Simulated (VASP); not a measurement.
Crystal: SrNi3.

```
Sr Ni
1.0
     3.99465    0.00000    0.00000
     0.00000    3.99465    0.00000
     0.00000    0.00000    3.99465
Sr Ni
1 3
Cartesian
  0.0000 0.0000 0.0000
  0.0000 1.9973 1.9973
  1.9973 1.9973 0.0000
  1.9973 0.0000 1.9973
```

Base run:

```yaml
Program: VASP 6.6.1
Functional: PBE
Potentials_or_basis: VASP PAW PBE potentials, release 64 (Sr_sv, Ni)
Cutoff: 520 eV
k_mesh: 8 × 8 × 8
Occupations: gaussian, width 0.05 eV
Spin: no spin polarisation
```

Its results: pressure 0.5 GPa.

Question: The run is repeated on the same cell with these changes: spin from no spin polarisation to collinear spin, ferromagnetic start; further incar settings from ALGO = Normal; EDIFF = 1e-06; NBANDS = 28 to ALGO = Fast; EDIFF = 1e-07; NBANDS = 32. What comes out?

Answer: Pressure 0.6 GPa; net moment 1.08 μB per cell; site moments Sr -0.03; Ni +0.39 μB.

Run times: of two timed runs behind this (PBE single point; inputs of 4 atoms), the shorter took 70 s of wall time and the longer 3 min, on one MPI rank of Intel Xeon Platinum 8488C (Sapphire Rapids). The hosts were shared with other jobs, which can slow a run.
